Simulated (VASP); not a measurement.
Set up this calculation in VASP 6.6.1, as the native input.

```
Task                   : single point
Functional             : PBE
Potentials or basis    : VASP PAW PBE potentials, release 64 (Li_sv)
Cutoff                 : 520 eV
k mesh                 : 2 × 2 × 2
Occupations            : fermi-dirac, width 0.16 eV
Spin                   : no spin polarisation
Dipole correction      : no
Further INCAR settings : LREAL = Auto; ALGO = Normal; EDIFF = 1e-07; NBANDS = 38
```

The structure of Li lies in POSCAR:

```
Li
1.0
    7.2053150000      0.0000000000      0.0000000000
    0.0000000000      7.2053150000      0.0000000000
    0.0000000000      0.0000000000      7.2053150000
Li
16
Direct
    0.1876253849      0.0785253663      0.1102241887
    0.5723830256      0.0963039090      0.0212204463
    0.0811900659      0.3517819832     -0.4692091879
   -0.0841600957      0.1260319639      0.2395176339
    0.4589806275      0.5018795153      0.3323935178
    0.6889219972      0.6771112713     -0.0513371032
    0.3746678667      0.0882542956      0.6400691712
    0.5301641913      0.5356323769      0.6690477793
   -0.1875282344      0.5613217465      0.2985435057
    0.3810520428      0.8761032654      0.3653275395
    0.2663172949      0.3962075218      0.9796240692
    0.8250437351      0.8966575368      0.3488535893
    1.0822011251      0.6629689333      0.0778314342
    0.8353972033      0.3229282828      0.9941272519
    0.2513699956      0.7542071374      0.8269034733
    0.9124097975      0.9507981261      0.8238224144
```

These files were run (other wordings do the same):

INCAR

```
SYSTEM = Li
PREC = Accurate ; ENCUT = 520
EDIFF = 1E-7 ; ISMEAR = -1
SIGMA = 0.16 ; LREAL = Auto
LASPH = .TRUE. ; NELM = 100
ALGO = Normal ; ISIF = 2
LWAVE = .FALSE. ; LCHARG = .FALSE.
GGA = PE ; NBANDS = 38
```

KPOINTS

```
Automatic mesh
0
G
  2 2 2
  0 0 0
```

Potentials or basis: VASP PAW PBE potentials, release 64 (Li_sv).

Run with:

```console
$ cat potpaw_PBE.64/Li_sv/POTCAR > POTCAR
$ mpirun -np 1 vasp_std > vasp.out
```

Results of the run:

The largest force is 1.414 eV/Å and the band gap on the k mesh is zero (bands 24 and 25 overlap by 0.71 eV).

Caveat: the k points lie up to 0.44 Å⁻¹ apart, too coarse for converged energies and pressures of a metal; forces of over 1 eV/Å act on the atoms, so gaps and moduli don't describe the material at rest.

Wall time 5.4 min on 1 thread of Intel Xeon 8481C, with other jobs on the host, peak memory 0.37 GiB.
